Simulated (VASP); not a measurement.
# SnGe2 (P4/mmm) in VASP: single point with PBE

Aim: the single point of SnGe2 with PBE.

All numbers are computed with VASP 6.6.1; they aren't measurements. Logs are shortened: lines on timing, memory, paths and dates and some standing lists are left out, and cuts for length are marked.

## (1) The cell of the first run

The structure is tetragonal, space group P4/mmm (No. 123). The conventional cell has a = 3.843 Å, b = 3.843 Å, c = 4.926 Å, α = 90.00°, β = 90.00°, γ = 90.00°. Sn (site symmetry 4/mmm) has 8 Ge at 3.12 Å and 4 Sn at 3.84 Å within 4.1 Å. Within 3.6 Å of Ge (site symmetry mmm) lie 4 Ge at 2.72 Å and 4 Sn at 3.12 Å.

## (2) Single point, PBE

File POSCAR:

```
SnGe2
1.0
    3.8429678542      0.0000000000      0.0000000000
    0.0000000000      3.8429678542      0.0000000000
    0.0000000000      0.0000000000      4.9258611025
Sn Ge
1 2
Direct
    0.5000000000      0.5000000000      0.0000000000
    0.0000000000      0.5000000000      0.5000000000
    0.5000000000      0.0000000000      0.5000000000
```

File INCAR.step1:

```
SYSTEM = SnGe2
ALGO = Normal ; EDIFF = 1E-7
ENCUT = 520 ; GGA = PE
ISIF = 2 ; ISMEAR = 0
LASPH = .True. ; LCHARG = .True.
LREAL = .False. ; LWAVE = .False.
NBANDS = 28 ; NELM = 80
PREC = Accurate ; SIGMA = 0.1
```

File KPOINTS.step1:

```
k-points
0
Gamma
  12 12 12
  0 0 0
```

File INCAR.step2:

```
SYSTEM = SnGe2
ALGO = Normal ; EDIFF = 1E-7
ENCUT = 520 ; GGA = PE
ICHARG = 11 ; ISIF = 2
ISMEAR = -5 ; LASPH = .True.
LCHARG = .False. ; LORBIT = 11
LREAL = .False. ; LWAVE = .False.
NBANDS = 28 ; NEDOS = 2001
NELM = 80 ; PREC = Accurate
SIGMA = 0.1
```

File KPOINTS.step2:

```
k-points
0
Gamma
  18 18 18
  0 0 0
```

Potentials or basis: VASP PAW PBE potentials, release 64 (Sn_d, Ge_d).

Run with:

```sh
> cat potpaw_PBE.64/Sn_d/POTCAR potpaw_PBE.64/Ge_d/POTCAR > POTCAR
> cp INCAR.step1 INCAR
> cp KPOINTS.step1 KPOINTS
> mpirun -np 1 vasp_std > vasp.out
> cp INCAR.step2 INCAR
> cp KPOINTS.step2 KPOINTS
> mpirun -np 1 vasp_std > vasp.out
```

OUTCAR:

```text
SYSTEM = SnGe2
   EDIFF = 1E-7
   ENCUT = 520
   GGA = PE
   ICHARG = 11
   ISIF = 2
   ISMEAR = -5
   LASPH = .True.
   LORBIT = 11
   LREAL = .False.
   NELM = 80
   PREC = Accurate

 ion  position               nearest neighbor table
   1  0.500  0.500  0.000-   2 3.12   3 3.12   2 3.12   3 3.12   3 3.12   3 3.12   2 3.12   2 3.12

   2  0.000  0.500  0.500-   3 2.72   3 2.72   3 2.72   3 2.72   1 3.12   1 3.12   1 3.12   1 3.12

   3  0.500  0.000  0.500-   2 2.72   2 2.72   2 2.72   2 2.72   1 3.12   1 3.12   1 3.12   1 3.12

  LATTYP: Found a simple tetragonal cell.
 ALAT       =     3.8429678542
 C/A-ratio  =     1.2817856639

  Lattice vectors:

 A1 = (   3.8429678542,   0.0000000000,   0.0000000000)
 A2 = (   0.0000000000,   3.8429678542,   0.0000000000)
 A3 = (   0.0000000000,   0.0000000000,   4.9258611025)

Analysis of symmetry for initial positions (statically):
=====================================================================
 Subroutine PRICEL returns:
 Original cell was already a primitive cell.

 Routine SETGRP: Setting up the symmetry group for a
 simple tetragonal supercell.

 Subroutine GETGRP returns: Found 16 space group operations
 (whereof 16 operations were pure point group operations)
 out of a pool of 16 trial point group operations.

The static configuration has the point symmetry D_4h.

Analysis of symmetry for dynamics (positions and initial velocities):
=====================================================================
 Subroutine PRICEL returns:
 Original cell was already a primitive cell.

 Routine SETGRP: Setting up the symmetry group for a
 simple tetragonal supercell.

 Subroutine GETGRP returns: Found 16 space group operations
 (whereof 16 operations were pure point group operations)
 out of a pool of 16 trial point group operations.

The dynamic configuration has the point symmetry D_4h.

 Subroutine INISYM returns: Found 16 space group operations
 (whereof 16 operations are pure point group operations),
 and found     1 'primitive' translations

----------------------------------------------------------------------------------------

                                     Primitive cell

  volume of cell :      72.7471

  direct lattice vectors                    reciprocal lattice vectors
     3.842967854  0.000000000  0.000000000     0.260215552  0.000000000  0.000000000
     0.000000000  3.842967854  0.000000000     0.000000000  0.260215552  0.000000000
     0.000000000  0.000000000  4.925861102     0.000000000  0.000000000  0.203010190

  length of vectors
     3.842967854  3.842967854  4.925861102     0.260215552  0.260215552  0.203010190

  position of ions in fractional coordinates (direct lattice)
     0.500000000  0.500000000  0.000000000
     0.000000000  0.500000000  0.500000000
     0.500000000  0.000000000  0.500000000

  ion indices of the primitive-cell ions
   primitive index   ion index
                 1           1
                 2           2
                 3           3

----------------------------------------------------------------------------------------

 KPOINTS: k-points

Automatic generation of k-mesh.
 Grid dimensions read from file:
 generate k-points for:   18   18   18

 Generating k-lattice:

  Cartesian coordinates                     Fractional coordinates (reciprocal lattice)
     0.014456420  0.000000000  0.000000000     0.055555556  0.000000000  0.000000000
     0.000000000  0.014456420  0.000000000     0.000000000  0.055555556  0.000000000
     0.000000000  0.000000000  0.011278344     0.000000000  0.000000000  0.055555556

  Length of vectors
     0.014456420  0.014456420  0.011278344

  Shift w.r.t. Gamma in fractional coordinates (k-lattice)
     0.000000000  0.000000000  0.000000000

 TETIRR: Found   8748 inequivalent tetrahedra from    34992

 Subroutine IBZKPT returns following result:
 ===========================================

 Found    550 irreducible k-points:

 Following reciprocal coordinates:
            Coordinates               Weight
  0.000000  0.000000  0.000000      1.000000
  0.055556  0.000000  0.000000      4.000000
  0.111111  0.000000  0.000000      4.000000
  0.166667  0.000000  0.000000      4.000000
  0.222222  0.000000  0.000000      4.000000
  0.277778  0.000000  0.000000      4.000000
[... 16 lines left out ...]
  0.277778  0.111111  0.000000      8.000000
  0.333333  0.111111  0.000000      8.000000
 [... further k-points ...]
   k-points           NKPTS =    550   k-points in BZ     NKDIM =    550   number of bands    NBANDS=     28
   number of dos      NEDOS =   2001   number of ions     NIONS =      3
   total plane-waves  NPLWV =  36000
   dimension x,y,z NGX =    30 NGY =   30 NGZ =   40
   dimension x,y,z NGXF=    60 NGYF=   60 NGZF=   80
   ions per type =               1   2
   NGX,Y,Z   is equivalent  to a cutoff of  12.98, 12.98, 13.50 a.u.
   NGXF,Y,Z  is equivalent  to a cutoff of  25.96, 25.96, 27.00 a.u.
 SYSTEM =  SnGe2
   PREC   = accura    normal or accurate (medium, high low for compatibility)
   ISTART =      0    job   : 0-new  1-cont  2-samecut
   ICHARG =     11    charge: 1-file 2-atom 10-const
   ISPIN  =      1    spin polarized calculation?
   LNONCOLLINEAR =      F non collinear calculations
   LSORBIT =      F    spin-orbit coupling
   LASPH  =      T    aspherical Exc in radial PAW
   ENCUT  =  520.0 eV  38.22 Ry    6.18 a.u.   7.15  7.15  9.16*2*pi/ulx,y,z
   NELM   =     80;   NELMIN=  2; NELMDL=  0     # of ELM steps
   EDIFF  = 0.1E-06   stopping-criterion for ELM
   LREAL  =      F    real-space projection
   EDIFFG = 0.1E-05   stopping-criterion for IOM
   NSW    =      0    number of steps for IOM
   IBRION =     -1    ionic relax: 0-MD 1-quasi-New 2-CG
   NFREE  =      0    steps in history (QN), initial steepest desc. (CG)
   ISIF   =      2    stress and relaxation
   ISYM   =      2    0-nonsym 1-usesym 2-fastsym
   POTIM  = 0.5000    time-step for ionic-motion
   TEBEG  =    0.0;   TEEND  =   0.0 temperature during run
   PSTRESS=    0.0 pullay stress
   NELECT =      42.0000    total number of electrons
   NUPDOWN=      -1.0000    fix difference up-down
   EMIN   =  10.00;   EMAX   =-10.00  energy-range for DOS
   EFERMI =   0.00;   METHOD = LEGACY
   ISMEAR =    -5;   SIGMA  =   0.10  broadening in eV -4-tet -1-fermi 0-gaus
   EFERMI_NEDOS =   21; number of points for ismear=-14 and -15
   IALGO  =     38    algorithm
   IMIX   =      4    mixing-type and parameters
     AMIX     =   0.40;   BMIX     =  1.00
     AMIX_MAG =   1.60;   BMIX_MAG =  1.00
  volume/ion in A,a.u.               =      24.25       163.64
  Fermi-wavevector in a.u.,A,eV,Ry     =   1.363178  2.576034 25.283100  1.858255
  Thomas-Fermi vector in A             =   2.489604
   LORBIT       =     11    0 simple, 1 ext, 2 COOP (PROOUT), +10 PAW based schemes
   GGA     = PE    functional components
   LHFCALC =     F    Hartree Fock is set to
   AEXX    =    0.0000 exact exchange contribution
   IVDW    =     0    specifies the selected vdW correction
   LEPSILON=     F    determine dielectric tensor
   LRPA    =     F    only Hartree local field effects (RPA)
 non-spin polarized calculation
 Fermi weights with tetrahedron method with Bloechl corrections
  energy-cutoff  :      520.00
  volume of cell :       72.75
 maximum number of plane-waves:      1996
 NGX is ok and might be reduce to    30

 number of electron      42.0000017 magnetization

 Free energy of the ion-electron system (eV)
  ---------------------------------------------------
  ext. energy  EPLUGINS =         0.00000000
  ---------------------------------------------------
  free energy    TOTEN  =       -12.13635606 eV

  energy without entropy =      -12.13635606  energy(sigma->0) =      -12.13635606

 E-fermi :   5.9762     XC(G=0): -10.1922

 val. band max:        6.2233067714   @ k =   0.1111   0.1111   0.5000
 cond. band min:       5.8579794991   @ k =   0.5000   0.1111   0.0000
 fundamental gap:     -0.3653272723
 Fermi energy:         5.9762179724

 k-point     1 :       0.0000    0.0000    0.0000
  band No.  band energies     occupation
      1     -18.7491      2.00000
      2     -18.6657      2.00000
      3     -18.6641      2.00000
      4     -18.6275      2.00000
      5     -18.6275      2.00000
      6     -18.5593      2.00000
[... 20 lines left out ...]
     27      13.4556      0.00000
     28      13.4560      0.00000

 k-point     2 :       0.0556    0.0000    0.0000
  band No.  band energies     occupation
      1     -18.7469      2.00000
      2     -18.6644      2.00000
      3     -18.6630      2.00000
      4     -18.6271      2.00000
      5     -18.6270      2.00000
      6     -18.5599      2.00000
[... 20 lines left out ...]
     27      13.1494      0.00000
     28      13.2256      0.00000

 k-point     3 :       0.1111    0.0000    0.0000
  band No.  band energies     occupation
      1     -18.7404      2.00000
      2     -18.6607      2.00000
      3     -18.6598      2.00000
      4     -18.6258      2.00000
      5     -18.6255      2.00000
      6     -18.5615      2.00000
[... 20 lines left out ...]
     27      12.5051      0.00000
     28      12.7117      0.00000

 k-point     4 :       0.1667    0.0000    0.0000
  band No.  band energies     occupation
      1     -18.7298      2.00000
      2     -18.6556      2.00000
      3     -18.6537      2.00000
      4     -18.6236      2.00000
      5     -18.6230      2.00000
      6     -18.5643      2.00000
[... 578 lines left out ...]
     27      11.6920      0.00000
     28      12.9572      0.00000

 k-point    23 :       0.2778    0.1111    0.0000
  band No.  band energies     occupation
      1     -18.6999      2.00000
      2     -18.6311      2.00000
      3     -18.6308      2.00000
      4     -18.6261      2.00000
      5     -18.6039      2.00000
      6     -18.5840      2.00000
[... 20 lines left out ...]
     27      12.2844      0.00000
     28      12.7612      0.00000

 k-point    24 :       0.3333    0.1111    0.0000
  band No.  band energies     occupation
      1     -18.6838      2.00000
      2     -18.6233      2.00000
      3     -18.6200      2.00000
      4     -18.6187      2.00000
      5     -18.5982      2.00000
      6     -18.5899      2.00000
[... 20 lines left out ...]
     27      11.7088      0.00000
     28      13.8178      0.00000

 [... further k-points ...]

------------------------ aborting loop because EDIFF is reached ----------------------------------------

  FORCE on cell =-STRESS in cart. coord.  units (eV):
  Direction    XX          YY          ZZ          XY          YZ          ZX
  --------------------------------------------------------------------------------------
  -------------------------------------------------------------------------------------
  Total        0.2300117      0.2300117      0.2786758      0.0000000      0.0000000      0.0000000
  in kB        5.0657623      5.0657623      6.1375367      0.0000000      0.0000000      0.0000000
  external PRESSURE =       5.4230205 kB  Pullay stress =       0.0000000 kB

 VOLUME and BASIS-vectors are now :
 -----------------------------------------------------------------------------
  energy-cutoff  :      520.00
  volume of cell :       72.75
      direct lattice vectors                 reciprocal lattice vectors
     3.842967854  0.000000000  0.000000000     0.260215552  0.000000000  0.000000000
     0.000000000  3.842967854  0.000000000     0.000000000  0.260215552  0.000000000
     0.000000000  0.000000000  4.925861102     0.000000000  0.000000000  0.203010190

 POSITION                                       TOTAL-FORCE (eV/Angst)
 -----------------------------------------------------------------------------------
      1.92148      1.92148      0.00000         0.000000      0.000000      0.000000
      0.00000      1.92148      2.46293         0.000000      0.000000      0.000000
      1.92148      0.00000      2.46293         0.000000      0.000000      0.000000
 -----------------------------------------------------------------------------------
    total drift:                                0.000000      0.000000     -0.000000

  FREE ENERGIE OF THE ION-ELECTRON SYSTEM (eV)
  ---------------------------------------------------
  free  energy   TOTEN  =       -12.1363560632 eV

  energy  without entropy=      -12.1363560632  energy(sigma->0) =      -12.13635606

 total charge

# of ion       s       p       d       tot
------------------------------------------
    1        1.302   0.832   9.975  12.109
    2        1.228   0.994  10.016  12.238
    3        1.228   0.994  10.016  12.238
--------------------------------------------------
tot          3.758   2.821  30.006  36.584
```

Run time: 7 min. Hardware: 1 thread of Intel Xeon 6975P-C (Granite Rapids), shared host; peak memory 0.97 GiB.

Results:

* Valence electrons inside the program's atomic spheres: Sn 12.11; Ge 12.24

Caveat: spin-orbit coupling is left out, which moves the levels of the heavy elements.
